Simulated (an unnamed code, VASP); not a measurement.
# One calculation of InSe, two programs

```xyz
4
Lattice="2.0106 1.1608 8.4107 -2.0106 1.1608 8.4107 0.0000 -2.3216 8.4107" Properties=species:S:1:pos:R:3 pbc="T T T"
In    0.0000    0.0000    0.0120
In    0.0000    0.0000    2.7975
Se    0.0000    0.0000   15.5671
Se    0.0000    0.0000   20.8844
```

Alike in both runs: task single point; functional PBE; k mesh 6 × 6 × 6; no spin polarisation.

|  | VASP | unnamed code |
| --- | --- | --- |
| version | VASP 6.6.1 | unnamed code |
| potentials or method | VASP PAW PBE potentials, release 64 (In_d, Se) | plane waves, PAW |
| plane-wave cutoff (eV) | 520 | 420 |
| occupations | gaussian, width 0.01 eV | fixed |
| valence electrons in the cell | 38 | 58 |

The unnamed code gave:

| Item | Value |
| --- | --- |
| gap on the k mesh at the Fermi level (eV) | 0.40 |

**Question.** What did VASP give for the same quantities?

**Answer.** gap on the k mesh at the Fermi level (eV): 0.39.

VASP's potentials hold 38 valence electrons a cell and the unnamed code's 58, so a difference there can come from the potentials and not from the codes.

Cost of the runs:

- unnamed code: 222 s of wall time on 4 threads of an Arm Neoverse N1, started by `dft run input.yaml --threads 4 --pin off --max-ram 3686MiB --backend cpu --events-out ev --progress --plain --runs-dir out`.

Each time is that of a single run on a host shared with other jobs, which can slow it. A run may also have computed things that aren't shown. The unnamed code was a development build.
